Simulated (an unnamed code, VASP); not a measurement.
One calculation of TiCo2, two programs

```
CELL_PARAMETERS angstrom
0.00000 3.28071 3.28071
3.28071 0.00000 3.28071
3.28071 3.28071 0.00000
ATOMIC_POSITIONS crystal
Ti 0.50000 0.50000 0.50000
Ti 0.75000 0.75000 0.75000
Co 0.12500 0.12500 0.12500
Co 0.62500 0.12500 0.12500
Co 0.12500 0.12500 0.62500
Co 0.12500 0.62500 0.12500
```

Alike in both runs: functional PBEsol; k mesh 10 × 10 × 10; occupations fermi-dirac, width 0.15 eV; no spin polarisation.

The unnamed code relaxed the structure, and its values are those at the end. VASP's run is a single point on that final structure, the one shown.

|  | VASP | unnamed code |
| --- | --- | --- |
| version | VASP 6.6.1 | unnamed code |
| potentials or method | VASP PAW PBE potentials, release 64 (Ti_sv, Co) | scalar-relativistic, plane waves, PAW |
| plane-wave cutoff (eV) | 520 | 420 |
| valence electrons in the cell | 60 | 92 |

```csv
,VASP,unnamed code,unnamed code less VASP
gap on the k mesh at the Fermi level (eV),none,none,-
pressure (GPa),-0.7,0.0,+0.66
```

VASP's potentials were made for PBE, not for PBEsol. A gap of «none» marks a metal or a gap that the smearing closes. VASP's potentials hold 60 valence electrons a cell and the unnamed code's 92, so a difference there can come from the potentials and not from the codes.

Time and hardware:

- unnamed code: 19 s of wall time on 2 threads of a virtual AMD Turin (Zen 5), started by `dft run input.yaml --threads 2 --pin off --max-ram 6144MiB --backend cpu --events-out ev --progress --plain --runs-dir out`.

Each time is that of a single run on a host shared with other jobs, which can slow it. The unnamed code's time covers its whole relaxation, of 4 steps. The unnamed code was a development build.
